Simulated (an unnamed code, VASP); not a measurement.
## Two plane-wave programs on Ga3BSb2

```xyz
6
Lattice="5.1099 0.0000 0.0000 -2.5550 4.4253 0.0000 0.0000 0.0000 5.5226" Properties=species:S:1:pos:R:3 pbc="T T T"
Ga    0.0000    2.9502    4.2157
Ga    2.5550    1.4751    1.3070
Ga    0.0000    0.0000    0.0000
B     0.0000    0.0000    2.7613
Sb    0.0000    2.9502    1.4995
Sb    2.5550    1.4751    4.0232
```

Change from the starting cell: species swapped into the Ti3NbAl2 type (P-3m1, No. 164).

Alike in both runs: functional PBE; k mesh 6 × 6 × 4; occupations gaussian, width 0.1 eV; no spin polarisation.

The unnamed code relaxed the structure, and its values are those at the end. VASP's run is a single point on that final structure, the one shown.

|  | VASP | unnamed code |
| --- | --- | --- |
| version | VASP 6.6.1 | unnamed code |
| potentials or method | VASP PAW PBE potentials, release 64 (Ga_d, B, Sb) | scalar-relativistic, plane waves, PAW |
| plane-wave cutoff (eV) | 520 | 420 |
| valence electrons in the cell | 52 | 72 |

|  | VASP | unnamed code | unnamed code less VASP |
| --- | --- | --- | --- |
| gap on the k mesh at the Fermi level (eV) | none | none | - |
| pressure (GPa) | 0.0 | 0.0 | -0.03 |
| rms of the force components (eV/Å) | 0.003 | 0.002 | -0.0014 |

A gap of «none» marks a metal or a gap that the smearing closes. VASP's potentials hold 52 valence electrons a cell and the unnamed code's 72, so a difference there can come from the potentials and not from the codes.

Neither program's run includes spin-orbit coupling.

Time and hardware:

- unnamed code: 32 s of wall time on 1 thread of an AMD EPYC 9R45 (Zen 5), started by `dft run input.yaml --threads 1 --pin off --max-ram 2560MiB --backend cpu --events-out ev --progress --plain --runs-dir out`.

Each run was timed once on a host shared with other jobs, which can slow it. The unnamed code's time covers its whole relaxation, of 8 steps. The unnamed code was a development build.
